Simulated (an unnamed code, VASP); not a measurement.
Two plane-wave programs on Zr

The input INCAR:

```
ALGO     = Fast           # electronic algorithm
EDIFF    = 1E-6           # SCF threshold, eV
ENCUT    = 520            # plane-wave cutoff, eV
GGA      = PS             # functional
ISIF     = 2              # what is computed and relaxed
ISMEAR   = 0              # smearing method
LASPH    = T              # aspherical terms in the spheres
LCHARG   = T              # write CHGCAR
LELF     = T              # ELF
LREAL    = F              # projectors in reciprocal space
LVHAR    = T            
LWAVE    = F              # write WAVECAR
NBANDS   = 12             # bands
NELM     = 80             # most SCF steps
PREC     = Accurate       # precision mode
SIGMA    = 0.1            # smearing width, eV
```

KPOINTS

```
k-points
0
Gamma
  14 14 16
```

POSCAR

```
Zr
1.0
   -1.7926059000      1.8179459000      1.8665987000
    1.8179459000     -1.7926059000      1.8665987000
    1.6980515000      1.6980515000     -1.8412587000
Zr
1
Direct
    0.0000000000      0.0000000000      0.0000000000
```

Input for the unnamed code:

```yaml
crystal:
  lattice:
    - [-1.7926059, 1.8179459, 1.8665987]
    - [1.8179459, -1.7926059, 1.8665987]
    - [1.6980515, 1.6980515, -1.8412587]
  atoms:
    - { symbol: Zr, position: [0.0, 0.0, 0.0] }
basis:
  ecutwfc: 420
kpoints:
  mp_grid: { grid: [14, 14, 16] }
hamiltonian:
  xc: pbesol
scf:
  occupations: { method: gaussian, width: 0.1 }
output:
  forces: true
  stress: true
  eigenvalues: true
```

Alike in both runs: task single point; functional PBEsol; k mesh 14 × 14 × 16; occupations gaussian, width 0.1 eV; no spin polarisation.

|  | VASP | unnamed code |
| --- | --- | --- |
| version | VASP 6.6.1 | unnamed code |
| potentials or method | VASP PAW PBE potentials, release 64 (Zr_sv), cutoff 520 eV | scalar-relativistic, plane waves, PAW |
| valence electrons in the cell | 12 | 12 |

The unnamed code gave:

```
gap on the k mesh at the Fermi level (eV)                     : none
pressure (GPa)                                                : -4.7
traceless stress, the component that is largest in VASP (GPa) : 1.21
```

Question: Estimate VASP's values.

Answer: gap on the k mesh at the Fermi level (eV): none; pressure (GPa): -4.6; traceless stress, the component that is largest in VASP (GPa): 1.21.

VASP's potentials were made for PBE, not for PBEsol. A gap of «none» marks a metal or a gap that the smearing closes.
